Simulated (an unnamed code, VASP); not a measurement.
# BaTiO3 in VASP and in the unnamed code

The input INCAR:

```
SYSTEM = BaTiO3
PREC = Accurate
ENCUT = 520
EDIFF = 1E-6
ISMEAR = -1
SIGMA = 0.05
LREAL = .FALSE.
LASPH = .TRUE.
NELM = 80
ALGO = Normal
ISIF = 2
LWAVE = .FALSE.
LCHARG = .TRUE.
GGA = PE
LELF = .TRUE.
LVHAR = .TRUE.
NBANDS = 28
```

File KPOINTS:

```
regular mesh
0
G
  8 8 8
  0 0 0
```

POSCAR

```
BaTiO3
1.0
    3.9841000000      0.0000000000      0.0000000000
    0.0000000000      2.8370500000      2.9311740000
    0.0000000000     -2.8370500000      2.9311740000
Ba Ti O
1 1 3
Direct
    0.0000000000      0.0000000000      0.0000000000
    0.5000000000      0.5079000000      0.5079000000
    0.0000000000      0.4921000000      0.4921000000
    0.5000000000      0.5025100000      0.9937100000
    0.5000000000      0.9937100000      0.5025100000
```

Input for the unnamed code:

```yaml
crystal:
  lattice:
    - [3.9841, 0.0, 0.0]
    - [0.0, 2.83705, 2.931174]
    - [0.0, -2.83705, 2.931174]
  atoms:
    - { symbol: Ba, position: [0.0, 0.0, 0.0] }
    - { symbol: Ti, position: [0.5, 0.5079, 0.5079] }
    - { symbol: O, position: [0.0, 0.4921, 0.4921] }
    - { symbol: O, position: [0.5, 0.50251, 0.99371] }
    - { symbol: O, position: [0.5, 0.99371, 0.50251] }
kpoints:
  mp_grid: { grid: [8, 8, 8] }
  band_path:
    path:
      - [0.0, 0.0, 0.0]
      - [0.0, 0.5, 0.5]
      - [0.0, 0.5157978979, 0.4842021021]
      - [0.0, 0.4842021021, -0.4842021021]
      - [0.0, 0.0, 0.0]
      - [0.5, 0.0, 0.0]
      - [0.5, 0.4842021021, -0.4842021021]
      - [0.5, 0.5157978979, 0.4842021021]
      - [0.5, 0.5, 0.5]
    npoints: 5
scf:
  occupations: { method: fermi_dirac, width: 0.05 }
hamiltonian:
  xc: pbe
  pseudopotentials: { kind: all_electron, lapw: { basis_error: 0.001 } }
output:
  forces: true
  stress: true
  eigenvalues: true
```

Change from the starting cell: zz strain of +3 %.

Alike in both runs: task single point; functional PBE; k mesh 8 × 8 × 8; occupations fermi-dirac, width 0.05 eV; no spin polarisation.

|  | VASP | unnamed code |
| --- | --- | --- |
| version | VASP 6.6.1 | unnamed code |
| potentials or method | VASP PAW PBE potentials, release 64 (Ba_sv, Ti_sv, O), cutoff 520 eV | all-electron LAPW, scalar-relativistic |

```csv
,VASP,unnamed code,unnamed code less VASP
pressure (GPa),-1.1,-2.7,-1.56
"traceless stress, the component that is largest in VASP (GPa)",-4.91,-4.78,+0.127
rms of the force components (eV/Å),0.138,0.144,+0.0056
```

Atom by atom the forces differ by 0.007 eV/Å (rms over components). The unnamed code ran all-electron here, and VASP with PAW potentials.

Neither program's run includes spin-orbit coupling.

How long it took:

- unnamed code: 91 s of wall time on 2 threads of an Intel Xeon 6975P-C (Granite Rapids), started by `dft run input.yaml --threads 2 --pin off --max-ram 6144MiB --backend cpu --events-out ev --progress --plain --runs-dir out`.

Each run was timed once on a host shared with other jobs, which can slow it. A run may also have computed things that aren't shown. The unnamed code was a development build. These times show the scale of the cost.
